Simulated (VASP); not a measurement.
Cu, 1 atom in the cell. Symmetry: Fm-3m, No. 225, cubic system. Conventional cell: a = 3.562 Å, b = 3.562 Å, c = 3.562 Å, α = 90.00°, β = 90.00°, γ = 90.00°. Within 3.3 Å of Cu (site symmetry m-3m) lie 12 Cu at 2.52 Å. 

| Quantity | Value |
| --- | --- |
| Program | VASP 6.6.1 |
| Task | single point |
| Functional | PBE |
| Dispersion | D3(BJ) |
| Potentials or basis | VASP PAW PBE potentials, release 64 (Cu) |
| Cutoff | 600 eV |
| k mesh | 20 × 20 × 20 |
| Occupations | gaussian, width 0.1 eV |
| Spin | no spin polarisation |
| Dipole correction | no |
| Further INCAR settings | ALGO = Normal; EDIFF = 1e-06; NBANDS = 12 |

Potentials or basis: VASP PAW PBE potentials, release 64 (Cu).

Command:

```console
$ cat potpaw_PBE.64/Cu/POTCAR > POTCAR
$ mpirun -np 1 vasp_std > vasp.out
```

Hardware: 1 thread of Intel Xeon 8481C, with other jobs on the host.

**Question.** Estimate the wall time of this run.

**Answer.** It took 33 s on 1 thread of Intel Xeon 8481C (shared host), peak memory 0.17 GiB. Counts: scf iterations 12, k points 256.
